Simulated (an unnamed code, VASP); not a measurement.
N: VASP beside the unnamed code

```
N
1.0
     4.36711    0.00000    0.00000
    -2.18355    3.78202    0.00000
     0.00000    0.00000    7.57032
N
4
Direct
  0.33333 0.66667 0.32266
  0.33333 0.66667 0.17734
  0.66667 0.33333 0.82266
  0.66667 0.33333 0.67734
```

Change from the starting cell: strain along c alone, the other axes held, atoms relaxed: +2.0 %.

Alike in both runs: functional PBEsol; k mesh 6 × 6 × 4; occupations gaussian, width 0.02 eV; no spin polarisation.

The unnamed code relaxed the structure, and its values are those at the end. VASP's run is a single point on that final structure, the one shown.

|  | VASP | unnamed code |
| --- | --- | --- |
| version | VASP 6.6.1 | unnamed code |
| potentials or method | VASP PAW PBE potentials, release 64 (N) | scalar-relativistic, plane waves, PAW |
| plane-wave cutoff (eV) | 520 | 420 |
| valence electrons in the cell | 20 | 20 |

The unnamed code gave:

```
gap on the k mesh at the Fermi level (eV) : 7.46
least direct gap on the mesh (eV)         : 7.62
pressure (GPa)                            : 0.0
rms of the force components (eV/Å)        : 0.000
```

Problem. What did VASP give for the same quantities?

Solution. gap on the k mesh at the Fermi level (eV): 7.42; least direct gap on the mesh (eV): 7.58; pressure (GPa): 1.6; rms of the force components (eV/Å): 1.079.

VASP's potentials were made for PBE, not for PBEsol. The unnamed code's warnings: stress scf threshold loose.

Noted on VASP's run: the standard files for N, O and F lose accuracy on very short bonds.

Cost of the runs:

- unnamed code: 7.1 s of wall time on 1 thread of an Arm Neoverse V1, started by `dft run input.yaml --threads 1 --pin off --max-ram 2560MiB --backend cpu --events-out ev --progress --plain --runs-dir out`.

Each time is that of a single run on a shared host, so it is rough. The unnamed code's time covers its whole relaxation, of 4 steps. The unnamed code was a development build.
